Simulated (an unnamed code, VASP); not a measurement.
## SrCo2 in VASP and in the unnamed code

```
CELL_PARAMETERS angstrom
3.75138 0.00000 0.00000
-1.87569 3.24879 0.00000
0.00000 0.00000 4.05049
ATOMIC_POSITIONS crystal
Sr 0.00000 0.00000 0.00000
Co 0.33333 0.66667 0.50000
Co 0.66667 0.33333 0.50000
```

Alike in both runs: task relaxation of cell and atoms; functional PBE; k mesh 6 × 6 × 4; occupations gaussian, width 0.1 eV; collinear spin.

|  | VASP | unnamed code |
| --- | --- | --- |
| version | VASP 6.6.1 | unnamed code |
| potentials or method | VASP PAW PBE potentials, release 64 (Sr_sv, Co), cutoff 600 eV | scalar-relativistic, plane waves, PAW |
| valence electrons in the cell | 28 | 44 |

VASP gave:

- gap on the k mesh at the Fermi level, each at its own relaxed structure (eV): none
- net moment per atom (μB): 0.70
- size of the moment on the site where the two differ most (μB): 1.25
- relaxed volume (Å³/atom): 20.48
- relaxed cell length with the largest relative difference (Å): 4.720

Question: Which values does the unnamed code return?

Answer: gap on the k mesh at the Fermi level, each at its own relaxed structure (eV): none; net moment per atom (μB): 0.70; size of the moment on the site where the two differ most (μB): 1.28; relaxed volume (Å³/atom): 20.50; relaxed cell length with the largest relative difference (Å): 4.740.

Site moments also hang on the region over which each program counts them. A gap of «none» marks a metal or a gap that the smearing closes. VASP's potentials hold 28 valence electrons a cell and the unnamed code's 44, so a difference there can come from the potentials and not from the codes.

The k mesh is coarse, so the values compare programs but aren't converged. Noted on VASP's run: the volume moved by over 15 %.

How long it took:

- unnamed code: 26 s of wall time on 1 thread of an AMD EPYC 7R43 (Zen 3), started by `dft run input.yaml --threads 1 --pin off --max-ram 2560MiB --backend cpu --events-out ev --progress --plain --runs-dir out`.

Each run was timed once on a host shared with other jobs, which can slow it. The unnamed code's time covers its whole relaxation, of 8 steps. The unnamed code was a development build. These times show the scale of the cost.
